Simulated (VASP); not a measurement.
# AlP in VASP: a series of runs

AlP is run at these levels: PBE+D3(BJ); tasks: single point.

Everything below comes from runs of VASP 6.6.1. Logs are shortened: lines on timing, memory, paths and dates and some standing lists are left out, and cuts for length are marked.

### Step 1. The cell of the first run

The cell holds a slab with vacuum, 4 atoms: a = 3.926 Å, b = 3.926 Å, c = 17.518 Å, α = 90.00°, β = 90.00°, γ = 120.00°.

### Step 2. Single point, PBE+D3(BJ) (layers slid over each other)

INCAR

```
  PREC = Accurate
  ENCUT = 400
  EDIFF = 1E-6
  ISMEAR = 0
  SIGMA = 0.05
  LREAL = False
  LASPH = True
  NELM = 120
  ALGO = Normal
  ISIF = 2
  LWAVE = False
  LCHARG = False
  LDIPOL = True
  IDIPOL = 3
  DIPOL = 0.5 0.5 0.367
  GGA = PE
  IVDW = 12
  NBANDS = 16
  GGA_COMPAT = False
  NELMDL = -8
```

KPOINTS

```
regular mesh
0
Gamma
  9 9 1
```

POSCAR

```
AlP
1.0
    3.9263056458      0.0000000000      0.0000000000
   -1.9631528229      3.4002804323      0.0000000000
    0.0000000000      0.0000000000     17.5175017991
Al P
2 2
Direct
    0.3333333333      0.6666666667      0.2573854966
    0.5000000000      1.0000000000      0.4776652456
    0.6666666667      0.3333333333      0.2568859448
    0.8333333333      0.6666666667      0.4771656938
```

Potentials or basis: VASP PAW PBE potentials, release 64 (Al, P).

On the command line:

```bash
> cat potpaw_PBE.64/Al/POTCAR potpaw_PBE.64/P/POTCAR > POTCAR
> mpirun -np 1 vasp_std > vasp.out
```

OUTCAR:

```text
PREC = Accurate
   ENCUT = 400
   EDIFF = 1E-6
   ISMEAR = 0
   LREAL = False
   LASPH = True
   NELM = 120
   ISIF = 2
   GGA = PE
   IVDW = 12
   NELMDL = -8
 IVDW          = 12

 ion  position               nearest neighbor table
   1  0.333  0.667  0.257-   3 2.27   3 2.27   3 2.27
   2  0.500  0.000  0.478-   4 2.27   4 2.27   4 2.27
   3  0.667  0.333  0.257-   1 2.27   1 2.27   1 2.27
   4  0.833  0.667  0.477-   2 2.27   2 2.27   2 2.27

  LATTYP: Found a hexagonal cell.
 ALAT       =     3.9263056458
 C/A-ratio  =     4.4615736469

  Lattice vectors:

 A1 = (   3.9263056458,   0.0000000000,   0.0000000000)
 A2 = (  -1.9631528229,   3.4002804323,   0.0000000000)
 A3 = (   0.0000000000,   0.0000000000,  17.5175017991)

Analysis of symmetry for initial positions (statically):
=====================================================================
 Subroutine PRICEL returns:
 Original cell was already a primitive cell.

 Routine SETGRP: Setting up the symmetry group for a
 hexagonal supercell.

 Subroutine GETGRP returns: Found  2 space group operations
 (whereof  2 operations were pure point group operations)
 out of a pool of 24 trial point group operations.

The static configuration has the point symmetry C_1h.

Analysis of symmetry for dynamics (positions and initial velocities):
=====================================================================
 Subroutine PRICEL returns:
 Original cell was already a primitive cell.

 Routine SETGRP: Setting up the symmetry group for a
 hexagonal supercell.

 Subroutine GETGRP returns: Found  2 space group operations
 (whereof  2 operations were pure point group operations)
 out of a pool of 24 trial point group operations.

The dynamic configuration has the point symmetry C_1h.

 Subroutine INISYM returns: Found  2 space group operations
 (whereof  2 operations are pure point group operations),
 and found     1 'primitive' translations

----------------------------------------------------------------------------------------

                                     Primitive cell

  volume of cell :     233.8681

  direct lattice vectors                    reciprocal lattice vectors
     3.926305646  0.000000000  0.000000000     0.254692347  0.147046695  0.000000000
    -1.963152823  3.400280432  0.000000000     0.000000000  0.294093390  0.000000000
     0.000000000  0.000000000 17.517501799     0.000000000  0.000000000  0.057085766

  length of vectors
     3.926305646  3.926305646 17.517501799     0.294093390  0.294093390  0.057085766

  position of ions in fractional coordinates (direct lattice)
     0.333333333  0.666666667  0.257385497
     0.500000000  0.000000000  0.477665246
     0.666666667  0.333333333  0.256885945
     0.833333333  0.666666667  0.477165694

  ion indices of the primitive-cell ions
   primitive index   ion index
                 1           1
                 2           2
                 3           3
                 4           4

----------------------------------------------------------------------------------------

 KPOINTS: regular mesh

Automatic generation of k-mesh.
 Grid dimensions read from file:
 generate k-points for:    9    9    1

 Generating k-lattice:

  Cartesian coordinates                     Fractional coordinates (reciprocal lattice)
     0.028299150  0.016338522  0.000000000     0.111111111  0.000000000  0.000000000
     0.000000000  0.032677043  0.000000000     0.000000000  0.111111111  0.000000000
     0.000000000  0.000000000  0.057085766     0.000000000  0.000000000  1.000000000

  Length of vectors
     0.032677043  0.032677043  0.057085766

  Shift w.r.t. Gamma in fractional coordinates (k-lattice)
     0.000000000  0.000000000  0.000000000

 Subroutine IBZKPT returns following result:
 ===========================================

 Found     25 irreducible k-points:

 Following reciprocal coordinates:
            Coordinates               Weight
  0.000000  0.000000  0.000000      1.000000
  0.111111 -0.000000  0.000000      4.000000
  0.000000  0.111111  0.000000      2.000000
  0.222222 -0.000000  0.000000      4.000000
  0.000000  0.222222  0.000000      2.000000
  0.333333 -0.000000  0.000000      4.000000
[... 16 lines left out ...]
 -0.222222 -0.444444  0.000000      4.000000
  0.444444  0.333333  0.000000      4.000000
   k-points           NKPTS =     25   k-points in BZ     NKDIM =     25   number of bands    NBANDS=     16
   number of dos      NEDOS =    301   number of ions     NIONS =      4
   total plane-waves  NPLWV =  94080
   dimension x,y,z NGX =    28 NGY =   28 NGZ =  120
   dimension x,y,z NGXF=    56 NGYF=   56 NGZF=  240
   ions per type =               2   2
   NGX,Y,Z   is equivalent  to a cutoff of  11.86, 11.86, 11.39 a.u.
   NGXF,Y,Z  is equivalent  to a cutoff of  23.71, 23.71, 22.78 a.u.
 SYSTEM =  unknown system
   PREC   = accura    normal or accurate (medium, high low for compatibility)
   ISTART =      0    job   : 0-new  1-cont  2-samecut
   ICHARG =      2    charge: 1-file 2-atom 10-const
   ISPIN  =      1    spin polarized calculation?
   LNONCOLLINEAR =      F non collinear calculations
   LSORBIT =      F    spin-orbit coupling
   LASPH  =      T    aspherical Exc in radial PAW
   ENCUT  =  400.0 eV  29.40 Ry    5.42 a.u.   6.40  6.40 28.57*2*pi/ulx,y,z
   NELM   =    120;   NELMIN=  2; NELMDL= -8     # of ELM steps
   EDIFF  = 0.1E-05   stopping-criterion for ELM
   LREAL  =      F    real-space projection
   EDIFFG = 0.1E-04   stopping-criterion for IOM
   NSW    =      0    number of steps for IOM
   IBRION =     -1    ionic relax: 0-MD 1-quasi-New 2-CG
   NFREE  =      0    steps in history (QN), initial steepest desc. (CG)
   ISIF   =      2    stress and relaxation
   ISYM   =      2    0-nonsym 1-usesym 2-fastsym
   POTIM  = 0.5000    time-step for ionic-motion
   TEBEG  =    0.0;   TEEND  =   0.0 temperature during run
   PSTRESS=    0.0 pullay stress
   NELECT =      16.0000    total number of electrons
   NUPDOWN=      -1.0000    fix difference up-down
   EMIN   =  10.00;   EMAX   =-10.00  energy-range for DOS
   EFERMI =   0.00;   METHOD = LEGACY
   ISMEAR =     0;   SIGMA  =   0.05  broadening in eV -4-tet -1-fermi 0-gaus
   EFERMI_NEDOS =   21; number of points for ismear=-14 and -15
   IALGO  =     38    algorithm
   IMIX   =      4    mixing-type and parameters
     AMIX     =   0.40;   BMIX     =  1.00
     AMIX_MAG =   1.60;   BMIX_MAG =  1.00
  volume/ion in A,a.u.               =      58.47       394.55
  Fermi-wavevector in a.u.,A,eV,Ry     =   0.669563  1.265290  6.099682  0.448314
  Thomas-Fermi vector in A             =   1.744815
   LORBIT       =      0    0 simple, 1 ext, 2 COOP (PROOUT), +10 PAW based schemes
   GGA     = PE    functional components
   LHFCALC =     F    Hartree Fock is set to
   AEXX    =    0.0000 exact exchange contribution
   IVDW    =    12    specifies the selected vdW correction
   LEPSILON=     F    determine dielectric tensor
   LRPA    =     F    only Hartree local field effects (RPA)
 non-spin polarized calculation
 Gauss-broadening in eV      SIGMA  =   0.05
  energy-cutoff  :      400.00
  volume of cell :      233.87
 maximum number of plane-waves:      4281
 NGX is ok and might be reduce to    28
   NGX = 13   NGY = 13   NGZ = 57

 dipolmoment           0.000000      0.000000     -0.000007 electrons x Angstroem

 number of electron      16.0000000 magnetization

 dipolmoment           0.000000      0.000000      0.006452 electrons x Angstroem

 Free energy of the ion-electron system (eV)
  ---------------------------------------------------
  ext. energy  EPLUGINS =         0.00000000
  ---------------------------------------------------
  free energy    TOTEN  =       -18.63625315 eV

  energy without entropy =      -18.63625315  energy(sigma->0) =      -18.63625315

 E-fermi :  -1.3430     XC(G=0):  -4.1493

 val. band max:       -1.6158092950   @ k =   0.3333   0.3333   0.0000
 cond. band min:       0.1381455661   @ k =   0.4444   0.1111   0.0000
 fundamental gap:      1.7539548611
 Fermi energy:        -1.3429807684

 k-point     1 :       0.0000    0.0000    0.0000
  band No.  band energies     occupation
      1     -12.6268      2.00000
      2     -12.3970      2.00000
      3      -4.4647      2.00000
      4      -3.1269      2.00000
      5      -2.8924      2.00000
      6      -2.8823      2.00000
[... 8 lines left out ...]
     15       2.7587      0.00000
     16       3.0625      0.00000

 k-point     2 :       0.1111   -0.0000    0.0000
  band No.  band energies     occupation
      1     -12.5147      2.00000
      2     -12.2874      2.00000
      3      -4.3468      2.00000
      4      -3.6764      2.00000
      5      -3.5283      2.00000
      6      -3.0421      2.00000
[... 8 lines left out ...]
     15       3.1428      0.00000
     16       3.2260      0.00000

 k-point     3 :       0.0000    0.1111    0.0000
  band No.  band energies     occupation
      1     -12.5144      2.00000
      2     -12.2878      2.00000
      3      -4.3464      2.00000
      4      -3.6822      2.00000
      5      -3.5145      2.00000
      6      -3.0550      2.00000
[... 8 lines left out ...]
     15       3.1667      0.00000
     16       3.1887      0.00000

 k-point     4 :       0.2222   -0.0000    0.0000
  band No.  band energies     occupation
      1     -12.1961      2.00000
      2     -11.9771      2.00000
      3      -5.0878      2.00000
      4      -4.8834      2.00000
      5      -3.9463      2.00000
      6      -3.3736      2.00000
[... 8 lines left out ...]
     15       4.0724      0.00000
     16       4.1950      0.00000

 k-point     5 :       0.0000    0.2222    0.0000
  band No.  band energies     occupation
      1     -12.1948      2.00000
      2     -11.9792      2.00000
      3      -5.0773      2.00000
      4      -4.8901      2.00000
      5      -3.9345      2.00000
      6      -3.4007      2.00000
[... 8 lines left out ...]
     15       3.9627      0.00000
     16       4.1753      0.00000

 k-point     6 :       0.3333   -0.0000    0.0000
  band No.  band energies     occupation
      1     -11.7425      2.00000
      2     -11.5397      2.00000
      3      -6.3688      2.00000
      4      -6.1362      2.00000
      5      -3.6898      2.00000
      6      -3.5873      2.00000
[... 8 lines left out ...]
     15       5.0011      0.00000
     16       5.6149      0.00000
[... 267 lines left out ...]
 k-point    21 :      -0.4444    0.2222    0.0000
  band No.  band energies     occupation
      1     -11.5097      2.00000
      2     -11.3155      2.00000
      3      -6.5457      2.00000
      4      -6.3454      2.00000
      5      -4.6348      2.00000
      6      -4.5021      2.00000
[... 8 lines left out ...]
     15       4.3513      0.00000
     16       4.5067      0.00000

 k-point    22 :       0.3333    0.2222    0.0000
  band No.  band energies     occupation
      1     -11.1773      2.00000
      2     -11.0132      2.00000
      3      -7.0562      2.00000
      4      -6.8213      2.00000
      5      -5.1002      2.00000
      6      -4.9235      2.00000
[... 8 lines left out ...]
     15       4.6647      0.00000
     16       5.1611      0.00000

 k-point    23 :      -0.2222   -0.4444    0.0000
  band No.  band energies     occupation
      1     -11.1711      2.00000
      2     -11.0211      2.00000
      3      -7.0376      2.00000
      4      -6.8353      2.00000
      5      -5.1076      2.00000
      6      -4.9179      2.00000
[... 8 lines left out ...]
     15       4.7491      0.00000
     16       4.9578      0.00000

 k-point    24 :       0.4444    0.3333    0.0000
  band No.  band energies     occupation
      1     -11.1803      2.00000
      2     -11.0092      2.00000
      3      -7.0567      2.00000
      4      -6.8264      2.00000
      5      -5.0883      2.00000
      6      -4.9307      2.00000
[... 8 lines left out ...]
     15       4.5715      0.00000
     16       5.0868      0.00000

 [... further k-points ...]

------------------------ aborting loop because EDIFF is reached ----------------------------------------

 vacuum level on the upper side and lower side of the slab       (xc-potential included)        -0.095        -0.179

 Edisp (eV)   -0.70517

 E8    (eV) :    -0.3011

  FORCE on cell =-STRESS in cart. coord.  units (eV):
  Direction    XX          YY          ZZ          XY          YZ          ZX
  --------------------------------------------------------------------------------------
  -------------------------------------------------------------------------------------
  Total      -0.30630    -0.05750    -0.10765     0.00000     0.59761     0.00000
  in kB      -2.09836    -0.39391    -0.73750     0.00000     4.09412     0.00000
  external pressure =       -1.08 kB  Pullay stress =        0.00 kB

 VOLUME and BASIS-vectors are now :
 -----------------------------------------------------------------------------
  energy-cutoff  :      400.00
  volume of cell :      233.87
      direct lattice vectors                 reciprocal lattice vectors
     3.926305646  0.000000000  0.000000000     0.254692347  0.147046695  0.000000000
    -1.963152823  3.400280432  0.000000000     0.000000000  0.294093390  0.000000000
     0.000000000  0.000000000 17.517501799     0.000000000  0.000000000  0.057085766

 POSITION                                       TOTAL-FORCE (eV/Angst)
 -----------------------------------------------------------------------------------
     -0.00000      2.26685      4.50875         0.000000      0.057500      0.057197
      1.96315      0.00000      8.36750        -0.000000      0.004229     -0.087587
      1.96315      1.13343      4.50000        -0.000000     -0.212215     -0.034542
      1.96315      2.26685      8.35875        -0.000000      0.150486      0.064932
 -----------------------------------------------------------------------------------
    total drift:                               -0.000000      0.000052     -0.000108

  FREE ENERGIE OF THE ION-ELECTRON SYSTEM (eV)
  ---------------------------------------------------
  free  energy   TOTEN  =       -19.3414217975 eV

  energy  without entropy=      -19.3414217975  energy(sigma->0) =      -19.34142180

 vacuum level on the upper side and lower side of the slab         3.443         3.356
```

Run time: 93 s. Hardware: 1 thread of Intel Xeon Platinum 8124M at 3.00GHz (Skylake/Cascade Lake), shared host; peak memory 0.31 GiB.

Results:

| Item | Value |
| --- | --- |
| Free energy | -19.3414 eV |
| Largest force | 0.215 eV/Å |
| Band gap on the k mesh | 1.75 eV (least direct gap 1.82 eV) |
| Dispersion energy per atom | -0.176 eV |

Forces in eV/Å, atoms in the order of the input:
```
Al   0.000  0.058  0.057
Al   0.000  0.004 -0.088
P    0.000 -0.212 -0.035
P    0.000  0.150  0.065
```

Caveat: the cell differs from its parent crystal (layers slid over each other).

(Part 1 of 2 ends here.)
